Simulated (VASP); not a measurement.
Crystal: Cu.

```
CELL_PARAMETERS angstrom
0.00000 1.80750 1.80750
1.80750 0.00000 1.80750
1.80750 1.80750 0.00000
ATOMIC_POSITIONS crystal
Cu 0.00000 0.00000 0.00000
```

- Program: VASP 6.6.1
- Task: relaxation of cell and atoms
- Functional: r2SCAN
- Dispersion: rVV10
- Potentials or basis: VASP PAW PBE potentials, release 64 (Cu)
- Cutoff: 660 eV
- k mesh: 16 × 16 × 16
- Occupations: methfessel-paxton, width 0.05 eV
- Spin: no spin polarisation

At the start: pressure -6.0 GPa; volume 11.81 Å³/atom.

Question: How do energy, volume and symmetry change on relaxing?

Answer: Over 3 steps the energy falls by 8.7 meV/atom and the volume is 11.36 Å³/atom (-3.8 %); space group Fm-3m (No. 225, to 0.1 Å) before and after.

Step by step:
```
step  energy change (eV)  largest force (eV/Å)  pressure (GPa)  volume (Å³)
   1              0.0000                0.0000           -6.00        11.81
   2             -0.0046                0.0000            4.51        11.07
   3             -0.0087                0.0000            0.01        11.36
```

Final structure:
```
Cu
1.0
     0.00000    1.78440    1.78440
     1.78440    0.00000    1.78440
     1.78440    1.78440    0.00000
Cu
1
Direct
  0.00000 0.00000 0.00000
```

Caveat: the PAW data sets were made with another functional, which shifts forces and pressure a little.

The VASP run behind this took 4.4 min of wall time on one MPI rank of Intel Xeon 8481C. The command was `mpirun -np 1 vasp_std > vasp.out`. The host was shared, so the time is rough.
